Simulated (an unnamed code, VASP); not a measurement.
## BaTaH4: VASP beside the unnamed code

```
CELL_PARAMETERS angstrom
3.00304 0.00000 0.00000
0.00000 3.27508 0.00000
0.00000 0.00000 6.81634
ATOMIC_POSITIONS crystal
Ba 0.00000 0.00000 0.96896
Ta 0.00000 0.50000 0.45108
H 0.50000 0.00000 0.37572
H 0.50000 0.50000 0.84685
H 0.50000 0.50000 0.24421
H 0.50000 0.00000 0.61319
```

Alike in both runs: functional PBE; k mesh 12 × 12 × 6; occupations gaussian, width 0.1 eV; no spin polarisation.

The unnamed code relaxed the structure, and its values are those at the end. VASP's run is a single point on that final structure, the one shown.

```csv
,VASP,unnamed code
version,VASP 6.6.1,unnamed code
potentials or method,"VASP PAW PBE potentials, release 64 (Ba_sv, Ta_sv_GW, H)","scalar-relativistic, plane waves, PAW"
plane-wave cutoff (eV),500,420
valence electrons in the cell,27,27
```

|  | VASP | unnamed code | unnamed code less VASP |
| --- | --- | --- | --- |
| gap on the k mesh at the Fermi level (eV) | none | none | - |
| pressure (GPa) | 1.4 | 0.0 | -1.42 |
| rms of the force components (eV/Å) | 0.037 | 0.002 | -0.0356 |

A gap of «none» marks a metal or a gap that the smearing closes. With one functional, cell and mesh, what is left measures potentials, basis and numerics.

Spin-orbit coupling is off throughout.

Cost of the runs:

|  | VASP | unnamed code |
| --- | --- | --- |
| wall time | not given | 5.4 min |
| run on | 1 core | 1 thread |
| processor | Intel Xeon Platinum 8375C (Ice Lake) | Intel Xeon at 2.5 GHz (Skylake/Cascade Lake) |
| launch command | `mpirun -np 1 vasp_std > vasp.out` | `dft run input.yaml --threads 1 --pin off --max-ram 2560MiB --backend cpu --events-out ev --progress --plain --runs-dir out` |

Each time is that of a single run on a shared host, so it is rough. The unnamed code's time covers its whole relaxation, of 6 steps. The unnamed code was a development build. These times show the scale of the cost.
